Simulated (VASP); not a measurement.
# CdS (P6_3mc) in VASP: further runs

CdS is run at these levels: PBE; tasks: single point, relaxation of cell and atoms.

Everything below comes from runs of VASP 6.6.1. Logs are shortened: lines on timing, memory, paths and dates and some standing lists are left out, and cuts for length are marked.

**1. The cell of the first run**

Symmetry: P6_3mc, No. 186, hexagonal system. The conventional cell has a = 4.197 Å, b = 4.197 Å, c = 6.830 Å, α = 90.00°, β = 90.00°, γ = 120.00°. Cd (site symmetry 3m) has 4 S at 2.57 Å within 3.4 Å. Within 3.4 Å of S (site symmetry 3m) lie 4 Cd at 2.57 Å.

**2. Single point, PBE**

Contents of INCAR:

```
PREC = Accurate
ENCUT = 500
EDIFF = 1E-6
ISMEAR = 0
SIGMA = 0.01
LREAL = F
LASPH = T
NELM = 120
ALGO = Normal
ISIF = 2
LWAVE = F
LCHARG = T
GGA = PE
LELF = T
LVHAR = T
NBANDS = 26
GGA_COMPAT = F
```

Contents of KPOINTS:

```
regular mesh
0
Gamma
  6 6 4
```

Contents of POSCAR:

```
CdS
1.0
    4.1966573370      0.0000000000      0.0000000000
   -2.0983286685      3.6344118648      0.0000000000
    0.0000000000      0.0000000000      6.8297072533
Cd S
2 2
Direct
    0.3333333333      0.6666666667      0.0002266590
    0.6666666667      0.3333333333      0.5002266590
    0.3333333333      0.6666666667      0.3767733410
    0.6666666667      0.3333333333      0.8767733410
```

Potentials or basis: VASP PAW PBE potentials, release 64 (Cd, S).

The run is started by

```
> cat potpaw_PBE.64/Cd/POTCAR potpaw_PBE.64/S/POTCAR > POTCAR
> mpirun -np 1 vasp_std > vasp.out
```

OUTCAR:

```text
PREC = Accurate
   ENCUT = 500
   EDIFF = 1E-6
   ISMEAR = 0
   LREAL = F
   LASPH = T
   NELM = 120
   ISIF = 2
   GGA = PE

 ion  position               nearest neighbor table
   1  0.333  0.667  0.000-   4 2.57   4 2.57   4 2.57   3 2.57
   2  0.667  0.333  0.500-   3 2.57   3 2.57   3 2.57   4 2.57
   3  0.333  0.667  0.377-   2 2.57   2 2.57   2 2.57   1 2.57
   4  0.667  0.333  0.877-   1 2.57   1 2.57   1 2.57   2 2.57

  LATTYP: Found a hexagonal cell.
 ALAT       =     4.1966573370
 C/A-ratio  =     1.6274159896

  Lattice vectors:

 A1 = (   4.1966573370,   0.0000000000,   0.0000000000)
 A2 = (  -2.0983286685,   3.6344118648,   0.0000000000)
 A3 = (   0.0000000000,   0.0000000000,   6.8297072533)

Analysis of symmetry for initial positions (statically):
=====================================================================
 Subroutine PRICEL returns:
 Original cell was already a primitive cell.

 Routine SETGRP: Setting up the symmetry group for a
 hexagonal supercell.

 Subroutine GETGRP returns: Found 12 space group operations
 (whereof  6 operations were pure point group operations)
 out of a pool of 24 trial point group operations.

The static configuration has the point symmetry C_3v.
 The point group associated with its full space group is C_6v.

Analysis of symmetry for dynamics (positions and initial velocities):
=====================================================================
 Subroutine PRICEL returns:
 Original cell was already a primitive cell.

 Routine SETGRP: Setting up the symmetry group for a
 hexagonal supercell.

 Subroutine GETGRP returns: Found 12 space group operations
 (whereof  6 operations were pure point group operations)
 out of a pool of 24 trial point group operations.

The dynamic configuration has the point symmetry C_3v.
 The point group associated with its full space group is C_6v.

 Subroutine INISYM returns: Found 12 space group operations
 (whereof  6 operations are pure point group operations),
 and found     1 'primitive' translations

----------------------------------------------------------------------------------------

                                     Primitive cell

  volume of cell :     104.1693

  direct lattice vectors                    reciprocal lattice vectors
     4.196657337  0.000000000  0.000000000     0.238284882  0.137573841  0.000000000
    -2.098328669  3.634411865  0.000000000     0.000000000  0.275147682  0.000000000
     0.000000000  0.000000000  6.829707253     0.000000000  0.000000000  0.146419160

  length of vectors
     4.196657337  4.196657337  6.829707253     0.275147682  0.275147682  0.146419160

  position of ions in fractional coordinates (direct lattice)
     0.333333333  0.666666667  0.000226659
     0.666666667  0.333333333  0.500226659
     0.333333333  0.666666667  0.376773341
     0.666666667  0.333333333  0.876773341

  ion indices of the primitive-cell ions
   primitive index   ion index
                 1           1
                 2           2
                 3           3
                 4           4

----------------------------------------------------------------------------------------

 KPOINTS: regular mesh

Automatic generation of k-mesh.
 Grid dimensions read from file:
 generate k-points for:    6    6    4

 Generating k-lattice:

  Cartesian coordinates                     Fractional coordinates (reciprocal lattice)
     0.039714147  0.022928973  0.000000000     0.166666667  0.000000000  0.000000000
     0.000000000  0.045857947  0.000000000     0.000000000  0.166666667  0.000000000
     0.000000000  0.000000000  0.036604790     0.000000000  0.000000000  0.250000000

  Length of vectors
     0.045857947  0.045857947  0.036604790

  Shift w.r.t. Gamma in fractional coordinates (k-lattice)
     0.000000000  0.000000000  0.000000000

 Subroutine IBZKPT returns following result:
 ===========================================

 Found     21 irreducible k-points:

 Following reciprocal coordinates:
            Coordinates               Weight
  0.000000  0.000000  0.000000      1.000000
  0.166667 -0.000000  0.000000      6.000000
  0.333333 -0.000000  0.000000      6.000000
  0.500000 -0.000000  0.000000      3.000000
  0.166667  0.166667  0.000000      6.000000
  0.333333  0.166667  0.000000     12.000000
[... 13 lines left out ...]
  0.333333  0.166667  0.500000     12.000000
  0.333333  0.333333  0.500000      2.000000
   k-points           NKPTS =     21   k-points in BZ     NKDIM =     21   number of bands    NBANDS=     26
   number of dos      NEDOS =    301   number of ions     NIONS =      4
   total plane-waves  NPLWV =  51200
   dimension x,y,z NGX =    32 NGY =   32 NGZ =   50
   dimension x,y,z NGXF=    64 NGYF=   64 NGZF=  100
   ions per type =               2   2
   NGX,Y,Z   is equivalent  to a cutoff of  12.68, 12.68, 12.17 a.u.
   NGXF,Y,Z  is equivalent  to a cutoff of  25.35, 25.35, 24.34 a.u.
 SYSTEM =  unknown system
   PREC   = accura    normal or accurate (medium, high low for compatibility)
   ISTART =      0    job   : 0-new  1-cont  2-samecut
   ICHARG =      2    charge: 1-file 2-atom 10-const
   ISPIN  =      1    spin polarized calculation?
   LNONCOLLINEAR =      F non collinear calculations
   LSORBIT =      F    spin-orbit coupling
   LASPH  =      T    aspherical Exc in radial PAW
   ENCUT  =  500.0 eV  36.75 Ry    6.06 a.u.   7.65  7.65 12.45*2*pi/ulx,y,z
   NELM   =    120;   NELMIN=  2; NELMDL= -5     # of ELM steps
   EDIFF  = 0.1E-05   stopping-criterion for ELM
   LREAL  =      F    real-space projection
   EDIFFG = 0.1E-04   stopping-criterion for IOM
   NSW    =      0    number of steps for IOM
   IBRION =     -1    ionic relax: 0-MD 1-quasi-New 2-CG
   NFREE  =      0    steps in history (QN), initial steepest desc. (CG)
   ISIF   =      2    stress and relaxation
   ISYM   =      2    0-nonsym 1-usesym 2-fastsym
   POTIM  = 0.5000    time-step for ionic-motion
   TEBEG  =    0.0;   TEEND  =   0.0 temperature during run
   PSTRESS=    0.0 pullay stress
   NELECT =      36.0000    total number of electrons
   NUPDOWN=      -1.0000    fix difference up-down
   EMIN   =  10.00;   EMAX   =-10.00  energy-range for DOS
   EFERMI =   0.00;   METHOD = LEGACY
   ISMEAR =     0;   SIGMA  =   0.01  broadening in eV -4-tet -1-fermi 0-gaus
   EFERMI_NEDOS =   21; number of points for ismear=-14 and -15
   IALGO  =     38    algorithm
   IMIX   =      4    mixing-type and parameters
     AMIX     =   0.40;   BMIX     =  1.00
     AMIX_MAG =   1.60;   BMIX_MAG =  1.00
  volume/ion in A,a.u.               =      26.04       175.74
  Fermi-wavevector in a.u.,A,eV,Ry     =   1.148848  2.171007 17.957660  1.319851
  Thomas-Fermi vector in A             =   2.285520
   LORBIT       =      0    0 simple, 1 ext, 2 COOP (PROOUT), +10 PAW based schemes
   GGA     = PE    functional components
   LHFCALC =     F    Hartree Fock is set to
   AEXX    =    0.0000 exact exchange contribution
   IVDW    =     0    specifies the selected vdW correction
   LEPSILON=     F    determine dielectric tensor
   LRPA    =     F    only Hartree local field effects (RPA)
 non-spin polarized calculation
 Gauss-broadening in eV      SIGMA  =   0.01
  energy-cutoff  :      500.00
  volume of cell :      104.17
 maximum number of plane-waves:      2677
 NGX is ok and might be reduce to    32

 number of electron      36.0000000 magnetization

 Free energy of the ion-electron system (eV)
  ---------------------------------------------------
  ext. energy  EPLUGINS =         0.00000000
  ---------------------------------------------------
  free energy    TOTEN  =       -12.29728652 eV

  energy without entropy =      -12.29728652  energy(sigma->0) =      -12.29728652

 E-fermi :   0.9882     XC(G=0):  -8.9180

 val. band max:        0.9111605172   @ k =   0.0000   0.0000   0.0000
 cond. band min:       2.0230481491   @ k =   0.0000   0.0000   0.0000
 fundamental gap:      1.1118876319
 Fermi energy:         0.9881605013

 k-point     1 :       0.0000    0.0000    0.0000
  band No.  band energies     occupation
      1     -11.1762      2.00000
      2     -10.7888      2.00000
      3      -6.6377      2.00000
      4      -6.6319      2.00000
      5      -6.6319      2.00000
      6      -6.5576      2.00000
[... 18 lines left out ...]
     25       8.4588      0.00000
     26       8.4618      0.00000

 k-point     2 :       0.1667   -0.0000    0.0000
  band No.  band energies     occupation
      1     -11.0907      2.00000
      2     -10.7520      2.00000
      3      -6.6097      2.00000
      4      -6.5986      2.00000
      5      -6.5621      2.00000
      6      -6.5141      2.00000
[... 18 lines left out ...]
     25       8.3701      0.00000
     26       9.0052      0.00000

 k-point     3 :       0.3333   -0.0000    0.0000
  band No.  band energies     occupation
      1     -10.9063      2.00000
      2     -10.6904      2.00000
      3      -6.5613      2.00000
      4      -6.5476      2.00000
      5      -6.4338      2.00000
      6      -6.4149      2.00000
[... 18 lines left out ...]
     25       9.2168      0.00000
     26       9.5941      0.00000

 k-point     4 :       0.5000   -0.0000    0.0000
  band No.  band energies     occupation
      1     -10.7975      2.00000
      2     -10.6761      2.00000
      3      -6.5466      2.00000
      4      -6.5319      2.00000
      5      -6.3703      2.00000
      6      -6.3642      2.00000
[... 18 lines left out ...]
     25       9.2461      0.00000
     26      10.8507      0.00000
[... 409 lines left out ...]
      1     -10.8220      2.00000
      2     -10.8220      2.00000
      3      -6.5211      2.00000
      4      -6.5211      2.00000
      5      -6.4971      2.00000
      6      -6.4971      2.00000
[... 18 lines left out ...]
     25       8.8645      0.00000
     26       8.8645      0.00000

 k-point    20 :       0.3333    0.1667    0.5000
  band No.  band energies     occupation
      1     -10.7288      2.00000
      2     -10.7288      2.00000
      3      -6.4949      2.00000
      4      -6.4949      2.00000
      5      -6.4551      2.00000
      6      -6.4551      2.00000
[... 18 lines left out ...]
     25       9.3150      0.00000
     26       9.3150      0.00000

 k-point    21 :       0.3333    0.3333    0.5000
  band No.  band energies     occupation
      1     -10.6987      2.00000
      2     -10.6987      2.00000
      3      -6.4679      2.00000
      4      -6.4679      2.00000
      5      -6.4547      2.00000
      6      -6.4547      2.00000
[... 18 lines left out ...]
     25      10.2278      0.00000
     26      10.2278      0.00000

------------------------ aborting loop because EDIFF is reached ----------------------------------------

  FORCE on cell =-STRESS in cart. coord.  units (eV):
  Direction    XX          YY          ZZ          XY          YZ          ZX
  --------------------------------------------------------------------------------------
  -------------------------------------------------------------------------------------
  Total        0.1808210      0.1808210      0.1709513      0.0000000      0.0000000      0.0000000
  in kB        2.7811191      2.7811191      2.6293182      0.0000000      0.0000000      0.0000000
  external PRESSURE =       2.7305188 kB  Pullay stress =       0.0000000 kB

 VOLUME and BASIS-vectors are now :
 -----------------------------------------------------------------------------
  energy-cutoff  :      500.00
  volume of cell :      104.17
      direct lattice vectors                 reciprocal lattice vectors
     4.196657337  0.000000000  0.000000000     0.238284882  0.137573841  0.000000000
    -2.098328669  3.634411865  0.000000000     0.000000000  0.275147682  0.000000000
     0.000000000  0.000000000  6.829707253     0.000000000  0.000000000  0.146419160

 POSITION                                       TOTAL-FORCE (eV/Angst)
 -----------------------------------------------------------------------------------
     -0.00000      2.42294      0.00155         0.000000      0.000000      0.001032
      2.09833      1.21147      3.41640        -0.000000     -0.000000      0.001032
     -0.00000      2.42294      2.57325        -0.000000      0.000000     -0.001032
      2.09833      1.21147      5.98811         0.000000      0.000000     -0.001032
 -----------------------------------------------------------------------------------
    total drift:                               -0.000000      0.000000     -0.000300

  FREE ENERGIE OF THE ION-ELECTRON SYSTEM (eV)
  ---------------------------------------------------
  free  energy   TOTEN  =       -12.2972865219 eV

  energy  without entropy=      -12.2972865219  energy(sigma->0) =      -12.29728652
```

It took 40 s on 1 thread of Intel Xeon 8481C, shared host; peak memory 0.23 GiB.

What came out:

* Free energy: -12.2973 eV
* Pressure: 0.3 GPa
* Band gap on the k mesh: 1.11 eV

Levels at points of the mesh, in eV from the valence-band top:
| k point | band 14 | band 15 | band 16 | band 17 | band 18 | band 19 | band 20 | band 21 | band 22 | band 23 |
| --- | --- | --- | --- | --- | --- | --- | --- | --- | --- | --- |
| (0.00, 0.00, 0.00) | -0.69 | -0.69 | -0.04 | 0.00 | 0.00 | 1.11 | 2.74 | 6.48 | 6.48 | 6.78 |
| (0.50, 0.00, 0.00) | -3.34 | -2.45 | -1.72 | -1.19 | -0.69 | 3.62 | 3.88 | 5.12 | 6.25 | 7.03 |
| (0.00, 0.00, 0.50) | -2.36 | -0.36 | -0.36 | -0.36 | -0.36 | 2.76 | 2.76 | 6.14 | 6.14 | 6.83 |
| (0.50, 0.00, 0.50) | -3.91 | -1.24 | -1.24 | -1.23 | -1.23 | 3.45 | 3.45 | 5.35 | 5.35 | 7.80 |

[end of part 1 of 2]
